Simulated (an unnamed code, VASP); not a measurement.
# TiGePd3: VASP beside the unnamed code

INCAR

```
SYSTEM = TiGePd3
ALGO = Fast ; EDIFF = 1E-6
EDIFFG = -0.04 ; ENCUT = 600
GGA = PE ; IBRION = 2
ISIF = 3 ; ISMEAR = 0
LASPH = .TRUE. ; LCHARG = .FALSE.
LREAL = .FALSE. ; LWAVE = .FALSE.
NELM = 100 ; NSW = 90
PREC = Accurate ; SIGMA = 0.1
```

File KPOINTS:

```
k-points
0
G
  4 4 4
  0 0 0
```

The input POSCAR:

```
TiGePd3
1.0
    4.0013978000      0.0000000000      0.0000000000
    0.0000000000      4.0013978000      0.0000000000
    0.0000000000      0.0000000000      5.1392530900
Ti Ge Pd
1 1 3
Direct
    0.0000000000      0.0000000000      0.5000000000
    0.5000000000      0.5000000000      0.5000000000
    0.0000000000      0.5000000000      0.5000000000
    0.5000000000      0.0000000000      0.5000000000
    0.5000000000      0.5000000000      0.0000000000
```

Input for the unnamed code:

```yaml
crystal:
  lattice:
    - [4.0013978, 0.0, 0.0]
    - [0.0, 4.0013978, 0.0]
    - [0.0, 0.0, 5.13925309]
  atoms:
    - { symbol: Ti, position: [0.0, 0.0, 0.5] }
    - { symbol: Ge, position: [0.5, 0.5, 0.5] }
    - { symbol: Pd, position: [0.0, 0.5, 0.5] }
    - { symbol: Pd, position: [0.5, 0.0, 0.5] }
    - { symbol: Pd, position: [0.5, 0.5, 0.0] }
basis:
  ecutwfc: 420
kpoints:
  mp_grid: { grid: [4, 4, 4] }
hamiltonian:
  xc: pbe
scf:
  occupations: { method: gaussian, width: 0.1 }
  lower_state_search: "off"
output:
  forces: true
  stress: true
  eigenvalues: true
relax:
  adjacent_minimum: "off"
  f_tol: 0.04
  max_steps: 70
  cell: { stress_tol: 0.4 }
```

Alike in both runs: task relaxation of cell and atoms; functional PBE; k mesh 4 × 4 × 4; occupations gaussian, width 0.1 eV; no spin polarisation.

|  | VASP | unnamed code |
| --- | --- | --- |
| version | VASP 6.6.1 | unnamed code |
| potentials or method | VASP PAW PBE potentials, release 64 (Ti_sv, Ge_d, Pd), cutoff 600 eV | scalar-relativistic, plane waves, PAW |
| valence electrons in the cell | 56 | 80 |

```csv
,VASP,unnamed code,unnamed code less VASP
"gap on the k mesh at the Fermi level, each at its own relaxed structure (eV)",none,none,-
relaxed volume (Å³/atom),23.08,23.11,+0.021
relaxed cell length with the largest relative difference (Å),4.942,4.947,+0.0044
```

A gap of «none» marks a metal or a gap that the smearing closes. VASP's potentials hold 56 valence electrons a cell and the unnamed code's 80, so a difference there can come from the potentials and not from the codes.

The k mesh is coarse, so the values compare programs but aren't converged. Noted on VASP's run: the volume moved by over 15 %.

How long it took:

- unnamed code: 208 s of wall time on 1 thread of an Intel Xeon at 2.5 GHz (Skylake/Cascade Lake), started by `dft run input.yaml --threads 1 --pin off --max-ram 2560MiB --backend cpu --events-out ev --progress --plain --runs-dir out`.

Each time is that of a single run on a shared host, so it is rough. The unnamed code's time covers its whole relaxation, of 12 steps. The unnamed code was a development build.
